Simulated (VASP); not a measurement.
A run of VASP 6.6.1:

INCAR

```
SYSTEM = Al16N15O
PREC     = Accurate       ! precision mode
ENCUT    = 520            ! plane-wave cutoff, eV
EDIFF    = 1E-6           ! SCF threshold, eV
ISMEAR   = 0              ! smearing method
SIGMA    = 0.01           ! smearing width, eV
LREAL    = Auto         
LASPH    = .TRUE.         ! aspherical terms in the spheres
NELM     = 120            ! most SCF steps
ALGO     = Normal         ! electronic algorithm
ISIF     = 2              ! what is computed and relaxed
LWAVE    = .FALSE.        ! write WAVECAR
LCHARG   = .FALSE.        ! write CHGCAR
GGA      = PE             ! functional
NBANDS   = 86             ! bands
NELECT   = 128.0        
GGA_COMPAT= .FALSE.      
ISYM     = -1
```

Contents of KPOINTS:

```
explicit points
1
Reciprocal
  0.25000000   0.25000000   0.25000000 1
```

Contents of POSCAR:

```
Al16N15O
1.0
    6.2595139128      0.0000000578      0.0000000000
   -3.1297570064      5.4208980350      0.0000000000
    0.0000000000      0.0000000000     10.0348065929
Al N O
16 15 1
Direct
    0.3328292369      0.1686930833      0.2481037730
    0.1665847660      0.3350988999      0.5017693243
    0.3332932337      0.1683923242      0.7507269070
    0.1665779457      0.3350064612      0.9991040697
    0.3329038559      0.6662921435      0.2482174780
    0.1772322582      0.8404565021      0.5013525373
    0.3332410616      0.6668958100      0.7506616602
    0.1676169918      0.8355533031      0.9996705259
    0.8353200514      0.1686922027      0.2481817532
    0.6611716824      0.3242923357      0.5013635207
    0.8347226849      0.1683070745      0.7506575455
    0.6659933617      0.3338992289      0.9996084945
    0.8337170492      0.6677323130      0.2403064372
    0.6619249302      0.8397162631      0.5015646742
    0.8338328083      0.6677429453      0.7523021136
    0.6661731507      0.8353510185      0.9995542511
    0.3317660817      0.1698742142      0.4390428212
    0.1679556782      0.3334219763      0.1894667352
    0.3324954995      0.1691831579      0.9400320142
    0.1680778213      0.3333251832      0.6899187231
    0.3318736681      0.6682007814      0.4390374413
    0.1678332814      0.8333349223      0.1917800937
    0.3325648877      0.6701473716      0.9399735882
    0.1662576999      0.8324567739      0.6879046722
    0.8335668538      0.1698671573      0.4390536632
    0.6678907581      0.3334272071      0.1917364682
    0.8315364221      0.1690722211      0.9399535085
    0.6690449296      0.3351574532      0.6879295864
    0.6682064267      0.8332912039      0.1915533444
    0.8323034621      0.6693699001      0.9413642660
    0.6690693169      0.8321029494      0.6880662423
    0.8324070008      0.6692971637      0.4384860598
```

Potentials or basis: VASP PAW PBE potentials, release 64 (Al, N, O).

Launch:

```sh
$ cat potpaw_PBE.64/Al/POTCAR potpaw_PBE.64/N/POTCAR potpaw_PBE.64/O/POTCAR > POTCAR
$ mpirun -np 1 vasp_std > vasp.out
```

Hardware: 1 thread of AMD EPYC 9R45 96-Core Processor (Zen 5) (shared host).

Q: Estimate the wall time of this run.

A: It took 51 s on 1 thread of AMD EPYC 9R45 96-Core Processor (Zen 5), with other jobs on the host, peak memory 0.38 GiB. Counts: scf iterations 17, k points 1.
